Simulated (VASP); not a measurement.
Crystal: Hg.

```
Hg
1.0
     0.00000    3.33034    3.33034
     3.33034    0.00000    3.33034
     3.33034    3.33034    0.00000
Hg
2
Direct
  0.87500 0.87500 0.87500
  0.12500 0.12500 0.12500
```

| Quantity | Value |
| --- | --- |
| Program | VASP 6.6.1 |
| Task | relaxation of cell and atoms |
| Functional | PBE |
| Potentials or basis | VASP PAW PBE potentials, release 64 (Hg) |
| Cutoff | 600 eV |
| k mesh | 11 × 11 × 11 |
| Occupations | fermi-dirac, width 0.05 eV |
| Spin | non-collinear spin, zero start, spin-orbit coupling |
| Starting moments | [[0.0, 0.0, 0.0], [0.0, 0.0, 0.0]] μB |

At the start: pressure 1.8 GPa; volume 36.94 Å³/atom.

How do energy, volume and symmetry change on relaxing?

Over 9 steps the energy falls by 30.2 meV/atom and the volume is 44.16 Å³/atom (+19.6 %); space group Fd-3m (No. 227, to 0.1 Å) before and after; moment 0.00 μB per cell.

Step by step:
```
step  energy change (eV)  largest force (eV/Å)  pressure (GPa)  volume (Å³)
   1              0.0000                0.0000            1.77        73.87
   2             -0.0350                0.0000            0.82        78.33
   3             -0.0530                0.0000            0.50        82.74
   4             -0.0591                0.0000           -0.07        92.05
   5             -0.0597                0.0000           -0.07        90.76
   6             -0.0600                0.0000            0.10        86.69
   7             -0.0604                0.0000           -0.03        88.99
   8             -0.0604                0.0000            0.02        87.87
   9             -0.0605                0.0000            0.00        88.33
```

Final structure:
```
Hg
1.0
     0.00000    3.53473    3.53473
     3.53473    0.00000    3.53473
     3.53473    3.53473    0.00000
Hg
2
Direct
  0.87500 0.87500 0.87500
  0.12500 0.12500 0.12500
```

Caveat: the volume moved by over 15 % at a fixed basis, so the end points are rough.

Cost: the PBE cell relaxation with spin-orbit coupling behind this (2 atoms in its input) took 6.2 min on 4 MPI ranks of AMD EPYC 9R45 (Zen 5). Command: `mpirun -np 4 vasp_ncl > vasp.out`. The host was shared with other jobs.
